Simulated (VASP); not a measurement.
Set up this calculation in VASP 6.6.1, as the native input.

```
Task                   : single point
Functional             : PBEsol
Potentials or basis    : VASP PAW PBE potentials, release 64 (Br, Li_sv)
Cutoff                 : 750 eV
k mesh                 : 8 × 8 × 8
Occupations            : fermi-dirac, width 0.05 eV
Spin                   : no spin polarisation
Dipole correction      : no
Further INCAR settings : ALGO = Normal; EDIFF = 1e-06; NBANDS = 12
```

The structure of LiBr lies in POSCAR:

```
LiBr
1.0
    0.0000000000      2.7134744969      2.7134744969
    2.7134744969      0.0000000000      2.7134744969
    2.7134744969      2.7134744969      0.0000000000
Br Li
1 1
Direct
    0.5000000000      0.5000000000      0.5000000000
    0.0000000000      0.0000000000      0.0000000000
```

This cell differs from its parent crystal: volume scaled by 0.96.

One way to write it, as run:

INCAR

```
SYSTEM = LiBr
PREC = Accurate
ENCUT = 750
EDIFF = 1E-6
ISMEAR = -1
SIGMA = 0.05
LREAL = .False.
LASPH = .True.
NELM = 120
ALGO = Normal
ISIF = 2
LWAVE = .False.
LCHARG = .False.
GGA = PS
NBANDS = 12
GGA_COMPAT = .False.
```

KPOINTS

```
regular mesh
0
Gamma
  8 8 8
  0 0 0
```

Potentials or basis: VASP PAW PBE potentials, release 64 (Br, Li_sv).

Command:

```console
$ cat potpaw_PBE.64/Br/POTCAR potpaw_PBE.64/Li_sv/POTCAR > POTCAR
$ mpirun -np 1 vasp_std > vasp.out
```

It gave:

The pressure is -0.3 GPa. The band gap on the k mesh is 4.95 eV, direct.

Caveat: the PAW data sets were made with another functional, which shifts forces and pressure a little.

Run time: 9.3 s on 1 thread of Intel(R) Xeon(R) Platinum 8559C (Emerald Rapids), with other jobs on the host, peak memory 0.2 GiB.
